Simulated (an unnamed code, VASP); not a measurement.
Two plane-wave programs on Hf

Contents of POSCAR:

```
Hf
1.0
   -1.8050000000      1.8050000000      1.8501250000
    1.8050000000     -1.8050000000      1.8501250000
    1.8050000000      1.8050000000     -1.8501250000
Hf
1
Direct
    0.0000000000      0.0000000000      0.0000000000
```

INCAR.step1

```
PREC = Accurate ; ENCUT = 520
ISMEAR = 0 ; SIGMA = 0.15
LREAL = False ; LASPH = True
NELM = 60 ; NBANDS = 11
GGA = PE ; ALGO = Normal
EDIFF = 1E-4 ; LWAVE = True
LCHARG = False
```

The input INCAR.step2:

```
PREC = Accurate ; ENCUT = 520
EDIFF = 1E-6 ; ISMEAR = 0
SIGMA = 0.15 ; LREAL = False
LASPH = True ; NELM = 60
ALGO = Normal ; ISIF = 2
LWAVE = False ; LCHARG = False
METAGGA = R2SCAN ; LMIXTAU = True
NBANDS = 11 ; ISTART = 1
```

File KPOINTS:

```
Automatic mesh
0
Gamma
  18 18 18
```

Input for the unnamed code:

```yaml
crystal:
  lattice:
    - [-1.805, 1.805, 1.850125]
    - [1.805, -1.805, 1.850125]
    - [1.805, 1.805, -1.850125]
  atoms:
    - { symbol: Hf, position: [0.0, 0.0, 0.0] }
basis:
  ecutwfc: 500
kpoints:
  mp_grid: { grid: [18, 18, 18] }
hamiltonian:
  xc: r2scan
scf:
  occupations: { method: gaussian, width: 0.15 }
output:
  forces: true
  stress: true
  eigenvalues: true
```

Change from the starting cell: strain +0.000 along x and y, +0.025 along z, atoms carried along.

Alike in both runs: task single point; functional r2SCAN; k mesh 18 × 18 × 18; occupations gaussian, width 0.15 eV; no spin polarisation.

|  | VASP | unnamed code |
| --- | --- | --- |
| version | VASP 6.6.1 | unnamed code |
| potentials or method | VASP PAW PBE potentials, release 64 (Hf_pv) | scalar-relativistic, plane waves, PAW |
| plane-wave cutoff (eV) | 520 | 500 |
| valence electrons in the cell | 10 | 26 |

```csv
,VASP,unnamed code,unnamed code less VASP
gap on the k mesh at the Fermi level (eV),none,none,-
pressure (GPa),-7.8,-7.3,+0.47
"traceless stress, the component that is largest in VASP (GPa)",1.09,1.03,-0.054
```

VASP's potentials were made for PBE, not for r2SCAN. A gap of «none» marks a metal or a gap that the smearing closes. VASP's potentials hold 10 valence electrons a cell and the unnamed code's 26, so a difference there can come from the potentials and not from the codes.

Neither program's run includes spin-orbit coupling.

Run times:

|  | unnamed code | VASP |
| --- | --- | --- |
| wall time | 25 s | not given |
| run on | 1 thread | 1 core |
| processor | Arm Neoverse V1 | Intel Xeon Platinum 8259CL (Skylake/Cascade Lake) |
| launch command | `dft run input.yaml --threads 1 --pin off --max-ram 2560MiB --backend cpu --events-out ev --progress --plain --runs-dir out` | `mpirun -np 1 vasp_std > vasp.out` |

Each time is that of a single run on a host shared with other jobs, which can slow it. A run may also have computed things that aren't shown. The unnamed code was a development build. These times show the scale of the cost.
